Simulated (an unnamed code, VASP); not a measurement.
**One calculation of Sr2SO, two programs**

```xyz
4
Lattice="1.9394 1.1197 6.4279 -1.9394 1.1197 6.4279 0.0000 -2.2394 6.4279" Properties=species:S:1:pos:R:3 pbc="T T T"
O     1.9394    1.1197    6.4279
S     0.0000    0.0000    9.6418
Sr    0.0000    0.0000    5.0203
Sr    0.0000    0.0000   14.2634
```

Alike in both runs: task single point; functional PBE; k mesh 6 × 6 × 6; no spin polarisation.

```csv
,VASP,unnamed code
version,VASP 6.6.1,unnamed code
potentials or method,"VASP PAW PBE potentials, release 64 (O, S, Sr_sv)","plane waves, PAW"
plane-wave cutoff (eV),520,420
occupations,"gaussian, width 0.01 eV",fixed
valence electrons in the cell,32,32
```

VASP gave:

| Property | Result |
| --- | --- |
| gap on the k mesh at the Fermi level (eV) | 2.34 |
| pressure (GPa) | 4.7 |
| traceless stress, the component that is largest in VASP (GPa) | 0.14 |
| rms of the force components (eV/Å) | 0.053 |

Task: Estimate the unnamed code's values.

Result: gap on the k mesh at the Fermi level (eV): 2.37; pressure (GPa): 4.4; traceless stress, the component that is largest in VASP (GPa): 0.13; rms of the force components (eV/Å): 0.055.

Atom by atom the forces differ by 0.002 eV/Å (rms over components).

Cost of the runs:

|  | VASP | unnamed code |
| --- | --- | --- |
| wall time | not given | 1.7 s |
| run on | 1 core | 2 threads |
| processor | Intel Xeon 6975P-C (Granite Rapids) | Arm Neoverse V1 |
| launch command | `mpirun -np 1 vasp_std > vasp.out` | `dft run input.yaml --threads 2 --pin off --max-ram 2764MiB --backend cpu --events-out ev --progress --plain --runs-dir out` |

Each run was timed once on a host shared with other jobs, which can slow it. A time includes anything else that the run computed. The unnamed code was a development build.
